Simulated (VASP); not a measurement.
# ZnSe (F-43m) in VASP: single point with PBE

Aim: the single point of ZnSe with PBE.

Everything below comes from runs of VASP 6.6.1. Logs are shortened: lines on timing, memory, paths and dates and some standing lists are left out, and cuts for length are marked.

## 1. The cell of the first run

Symmetry: F-43m, No. 216, cubic system. Conventional cell: a = 5.605 Å, b = 5.605 Å, c = 5.605 Å, α = 90.00°, β = 90.00°, γ = 90.00°. Zn (site symmetry -43m) has 4 Se at 2.43 Å within 3.2 Å. Se (site symmetry -43m) has 4 Zn at 2.43 Å within 3.2 Å.

## 2. Single point, PBE

Input file INCAR:

```
PREC     = Accurate       # precision mode
ENCUT    = 500            # plane-wave cutoff, eV
EDIFF    = 1E-6           # SCF threshold, eV
ISMEAR   = -1             # smearing method
SIGMA    = 0.1            # smearing width, eV
LREAL    = F              # projectors in reciprocal space
LASPH    = T              # aspherical terms in the spheres
NELM     = 120            # most SCF steps
ALGO     = Normal         # electronic algorithm
ISIF     = 2              # what is computed and relaxed
LWAVE    = F              # write WAVECAR
LCHARG   = F              # write CHGCAR
GGA      = PE             # functional
ISYM     = 0            
NBANDS   = 16             # bands
GGA_COMPAT= F
```

Input file KPOINTS:

```
Automatic mesh
0
Gamma
  6 6 6
```

Input file POSCAR:

```
ZnSe
1.0
    0.0000000000      2.8025150000      2.8025150000
    2.8025150000      0.0000000000      2.8025150000
    2.8025150000      2.8025150000      0.0000000000
Zn Se
1 1
Direct
    0.0000000000      0.0000000000      0.0000000000
    0.2500000000      0.2500000000      0.2500000000
```

Potentials or basis: VASP PAW PBE potentials, release 64 (Zn, Se).

The run is started by

```bash
> cat potpaw_PBE.64/Zn/POTCAR potpaw_PBE.64/Se/POTCAR > POTCAR
> mpirun -np 1 vasp_std > vasp.out
```

OUTCAR:

```text
PREC = Accurate
   ENCUT = 500
   EDIFF = 1E-6
   ISMEAR = -1
   LREAL = F
   LASPH = T
   NELM = 120
   ISIF = 2
   GGA = PE
   ISYM = 0

 ion  position               nearest neighbor table
   1  0.000  0.000  0.000-   2 2.43   2 2.43   2 2.43   2 2.43
   2  0.250  0.250  0.250-   1 2.43   1 2.43   1 2.43   1 2.43

IMPORTANT INFORMATION: All symmetrisations will be switched off!
NOSYMM: (Re-)initialisation of all symmetry stuff for point group C_1.

----------------------------------------------------------------------------------------

                                     Primitive cell

  volume of cell :      44.0224

  direct lattice vectors                    reciprocal lattice vectors
     0.000000000  2.802515000  2.802515000    -0.178411177  0.178411177  0.178411177
     2.802515000  0.000000000  2.802515000     0.178411177 -0.178411177  0.178411177
     2.802515000  2.802515000  0.000000000     0.178411177  0.178411177 -0.178411177

  length of vectors
     3.963354722  3.963354722  3.963354722     0.309017223  0.309017223  0.309017223

  position of ions in fractional coordinates (direct lattice)
     0.000000000  0.000000000  0.000000000
     0.250000000  0.250000000  0.250000000

  ion indices of the primitive-cell ions
   primitive index   ion index
                 1           1
                 2           2

----------------------------------------------------------------------------------------

 KPOINTS: Automatic mesh

Automatic generation of k-mesh.
 Grid dimensions read from file:
 generate k-points for:    6    6    6

 Generating k-lattice:

  Cartesian coordinates                     Fractional coordinates (reciprocal lattice)
    -0.029735196  0.029735196  0.029735196     0.166666667  0.000000000  0.000000000
     0.029735196 -0.029735196  0.029735196     0.000000000  0.166666667  0.000000000
     0.029735196  0.029735196 -0.029735196     0.000000000  0.000000000  0.166666667

  Length of vectors
     0.051502871  0.051502871  0.051502871

  Shift w.r.t. Gamma in fractional coordinates (k-lattice)
     0.000000000  0.000000000  0.000000000

 Subroutine IBZKPT returns following result:
 ===========================================

 Found    112 irreducible k-points:

 Following reciprocal coordinates:
            Coordinates               Weight
  0.000000  0.000000  0.000000      1.000000
  0.166667  0.000000  0.000000      2.000000
  0.000000  0.166667  0.000000      2.000000
  0.000000  0.000000  0.166667      2.000000
  0.166667  0.166667  0.166667      2.000000
  0.333333  0.000000  0.000000      2.000000
[... 16 lines left out ...]
  0.166667 -0.166667 -0.166667      2.000000
  0.333333  0.333333  0.166667      2.000000
 [... further k-points ...]
   k-points           NKPTS =    112   k-points in BZ     NKDIM =    112   number of bands    NBANDS=     16
   number of dos      NEDOS =    301   number of ions     NIONS =      2
   total plane-waves  NPLWV =  27000
   dimension x,y,z NGX =    30 NGY =   30 NGZ =   30
   dimension x,y,z NGXF=    60 NGYF=   60 NGZF=   60
   ions per type =               1   1
   NGX,Y,Z   is equivalent  to a cutoff of  12.58, 12.58, 12.58 a.u.
   NGXF,Y,Z  is equivalent  to a cutoff of  25.17, 25.17, 25.17 a.u.
 SYSTEM =  unknown system
   PREC   = accura    normal or accurate (medium, high low for compatibility)
   ISTART =      0    job   : 0-new  1-cont  2-samecut
   ICHARG =      2    charge: 1-file 2-atom 10-const
   ISPIN  =      1    spin polarized calculation?
   LNONCOLLINEAR =      F non collinear calculations
   LSORBIT =      F    spin-orbit coupling
   LASPH  =      T    aspherical Exc in radial PAW
   ENCUT  =  500.0 eV  36.75 Ry    6.06 a.u.   7.23  7.23  7.23*2*pi/ulx,y,z
   NELM   =    120;   NELMIN=  2; NELMDL= -5     # of ELM steps
   EDIFF  = 0.1E-05   stopping-criterion for ELM
   LREAL  =      F    real-space projection
   EDIFFG = 0.1E-04   stopping-criterion for IOM
   NSW    =      0    number of steps for IOM
   IBRION =     -1    ionic relax: 0-MD 1-quasi-New 2-CG
   NFREE  =      0    steps in history (QN), initial steepest desc. (CG)
   ISIF   =      2    stress and relaxation
   ISYM   =      0    0-nonsym 1-usesym 2-fastsym
   POTIM  = 0.5000    time-step for ionic-motion
   TEBEG  =    0.0;   TEEND  =   0.0 temperature during run
   PSTRESS=    0.0 pullay stress
   NELECT =      18.0000    total number of electrons
   NUPDOWN=      -1.0000    fix difference up-down
   EMIN   =  10.00;   EMAX   =-10.00  energy-range for DOS
   EFERMI =   0.00;   METHOD = LEGACY
   ISMEAR =    -1;   SIGMA  =   0.10  broadening in eV -4-tet -1-fermi 0-gaus
   EFERMI_NEDOS =   21; number of points for ismear=-14 and -15
   IALGO  =     38    algorithm
   IMIX   =      4    mixing-type and parameters
     AMIX     =   0.40;   BMIX     =  1.00
     AMIX_MAG =   1.60;   BMIX_MAG =  1.00
  volume/ion in A,a.u.               =      22.01       148.54
  Fermi-wavevector in a.u.,A,eV,Ry     =   1.215088  2.296183 20.088169  1.476439
  Thomas-Fermi vector in A             =   2.350486
   LORBIT       =      0    0 simple, 1 ext, 2 COOP (PROOUT), +10 PAW based schemes
   GGA     = PE    functional components
   LHFCALC =     F    Hartree Fock is set to
   AEXX    =    0.0000 exact exchange contribution
   IVDW    =     0    specifies the selected vdW correction
   LEPSILON=     F    determine dielectric tensor
   LRPA    =     F    only Hartree local field effects (RPA)
 non-spin polarized calculation
  energy-cutoff  :      500.00
  volume of cell :       44.02
 maximum number of plane-waves:      1139
 NGX is ok and might be reduce to    30

 number of electron      17.9999988 magnetization

 Free energy of the ion-electron system (eV)
  ---------------------------------------------------
  ext. energy  EPLUGINS =         0.00000000
  ---------------------------------------------------
  free energy    TOTEN  =        -5.98190245 eV

  energy without entropy =       -5.98187588  energy(sigma->0) =       -5.98188916

 E-fermi :   2.6942     XC(G=0):  -9.4734

 val. band max:        1.9085282266   @ k =   0.0000   0.0000   0.0000
 cond. band min:       3.3334297675   @ k =   0.0000   0.0000   0.0000
 fundamental gap:      1.4249015409
 Fermi energy:         2.6942060840

 k-point     1 :       0.0000    0.0000    0.0000
  band No.  band energies     occupation
      1     -11.5702      2.00000
      2      -4.7682      2.00000
      3      -4.7682      2.00000
      4      -4.7682      2.00000
      5      -4.3678      2.00000
      6      -4.3678      2.00000
[... 8 lines left out ...]
     15      13.4357      0.00000
     16      13.4357      0.00000

 k-point     2 :       0.1667    0.0000    0.0000
  band No.  band energies     occupation
      1     -11.3841      2.00000
      2      -4.7553      2.00000
      3      -4.7395      2.00000
      4      -4.7395      2.00000
      5      -4.3697      2.00000
      6      -4.3697      2.00000
[... 8 lines left out ...]
     15      12.4026      0.00000
     16      13.0285      0.00000

 k-point     3 :       0.0000    0.1667    0.0000
  band No.  band energies     occupation
      1     -11.3841      2.00000
      2      -4.7553      2.00000
      3      -4.7395      2.00000
      4      -4.7395      2.00000
      5      -4.3697      2.00000
      6      -4.3697      2.00000
[... 8 lines left out ...]
     15      12.4026      0.00000
     16      13.0285      0.00000

 k-point     4 :       0.0000    0.0000    0.1667
  band No.  band energies     occupation
      1     -11.3841      2.00000
      2      -4.7553      2.00000
      3      -4.7395      2.00000
      4      -4.7395      2.00000
      5      -4.3697      2.00000
      6      -4.3697      2.00000
[... 8 lines left out ...]
     15      12.4026      0.00000
     16      13.0285      0.00000

 k-point     5 :       0.1667    0.1667    0.1667
  band No.  band energies     occupation
      1     -11.3841      2.00000
      2      -4.7553      2.00000
      3      -4.7395      2.00000
      4      -4.7395      2.00000
      5      -4.3697      2.00000
      6      -4.3697      2.00000
[... 8 lines left out ...]
     15      12.4026      0.00000
     16      13.0285      0.00000

 k-point     6 :       0.3333    0.0000    0.0000
  band No.  band energies     occupation
      1     -10.9639      2.00000
      2      -4.6915      2.00000
      3      -4.6915      2.00000
      4      -4.6022      2.00000
      5      -4.3608      2.00000
      6      -4.3608      2.00000
[... 8 lines left out ...]
     15      13.0261      0.00000
     16      13.0261      0.00000
[... 267 lines left out ...]
 k-point    21 :       0.3333    0.1667    0.3333
  band No.  band energies     occupation
      1     -10.9755      2.00000
      2      -4.7414      2.00000
      3      -4.6549      2.00000
      4      -4.6364      2.00000
      5      -4.3811      2.00000
      6      -4.3435      2.00000
[... 8 lines left out ...]
     15      14.1950      0.00000
     16      14.5873      0.00000

 k-point    22 :       0.1667    0.3333    0.0000
  band No.  band energies     occupation
      1     -10.9755      2.00000
      2      -4.7414      2.00000
      3      -4.6549      2.00000
      4      -4.6364      2.00000
      5      -4.3811      2.00000
      6      -4.3435      2.00000
[... 8 lines left out ...]
     15      14.1950      0.00000
     16      14.5873      0.00000

 k-point    23 :       0.1667   -0.1667   -0.1667
  band No.  band energies     occupation
      1     -10.9755      2.00000
      2      -4.7414      2.00000
      3      -4.6549      2.00000
      4      -4.6364      2.00000
      5      -4.3811      2.00000
      6      -4.3435      2.00000
[... 8 lines left out ...]
     15      14.1950      0.00000
     16      14.5873      0.00000

 k-point    24 :       0.3333    0.3333    0.1667
  band No.  band energies     occupation
      1     -10.9755      2.00000
      2      -4.7414      2.00000
      3      -4.6549      2.00000
      4      -4.6364      2.00000
      5      -4.3811      2.00000
      6      -4.3435      2.00000
[... 8 lines left out ...]
     15      14.1950      0.00000
     16      14.5873      0.00000

 [... further k-points ...]
[... 5 lines left out ...]
  --------------------------------------------------------------------------------------
  -------------------------------------------------------------------------------------
  Total        1.3070114      1.3070095      1.3070173      0.0000362      0.0000383      0.0000398
  in kB       47.5681354     47.5680676     47.5683491      0.0013180      0.0013950      0.0014479
  external PRESSURE =      47.5681840 kB  Pullay stress =       0.0000000 kB

 VOLUME and BASIS-vectors are now :
 -----------------------------------------------------------------------------
  energy-cutoff  :      500.00
  volume of cell :       44.02
      direct lattice vectors                 reciprocal lattice vectors
     0.000000000  2.802515000  2.802515000    -0.178411177  0.178411177  0.178411177
     2.802515000  0.000000000  2.802515000     0.178411177 -0.178411177  0.178411177
     2.802515000  2.802515000  0.000000000     0.178411177  0.178411177 -0.178411177

 POSITION                                       TOTAL-FORCE (eV/Angst)
 -----------------------------------------------------------------------------------
      0.00000      0.00000      0.00000        -0.000000     -0.000000     -0.000004
      1.40126      1.40126      1.40126         0.000000      0.000000      0.000004
 -----------------------------------------------------------------------------------
    total drift:                               -0.000000     -0.000001     -0.000007

  FREE ENERGIE OF THE ION-ELECTRON SYSTEM (eV)
  ---------------------------------------------------
  free  energy   TOTEN  =        -5.9819024472 eV

  energy  without entropy=       -5.9818758779  energy(sigma->0) =       -5.98188916
```

Run time: 55 s. Hardware: 1 thread of Intel Xeon 8481C, shared host; peak memory 0.22 GiB.

What came out:

* Free energy: -5.9819 eV
* Pressure: 4.8 GPa
* Band gap on the k mesh: 1.42 eV

Caveat: the cell stands under pressure.
